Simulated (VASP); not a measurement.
SiC, 2 atoms in the cell. It takes space group F-43m (No. 216, cubic). Conventional cell: a = 4.231 Å, b = 4.231 Å, c = 4.231 Å, α = 90.00°, β = 90.00°, γ = 90.00°. Si (site symmetry -43m) has 4 C at 1.83 Å within 2.4 Å. Within 2.4 Å of C (site symmetry -43m) lie 4 Si at 1.83 Å. 

| Property | Result |
| --- | --- |
| Program | VASP 6.6.1 |
| Task | single point |
| Functional | LDA |
| Potentials or basis | VASP PAW LDA potentials, release 64 (Si, C) |
| Cutoff | 600 eV |
| k mesh | 12 × 12 × 12 |
| Occupations | gaussian, width 0.01 eV |
| Spin | no spin polarisation |
| Dipole correction | no |
| Further INCAR settings | ALGO = Normal; EDIFF = 1e-06; NBANDS = 11 |

Potentials or basis: VASP PAW LDA potentials, release 64 (Si, C).

Launch:

```console
$ cat potpaw_LDA.64/Si/POTCAR potpaw_LDA.64/C/POTCAR > POTCAR
$ mpirun -np 1 vasp_std > vasp.out
```

Hardware: 1 thread of Intel Xeon 8481C, on a shared host.

Task: Estimate the wall time of this run.

Result: Wall time 5.5 s on 1 thread of Intel Xeon 8481C, with other jobs on the host, peak memory 0.13 GiB. Counts: scf iterations 11, k points 72.
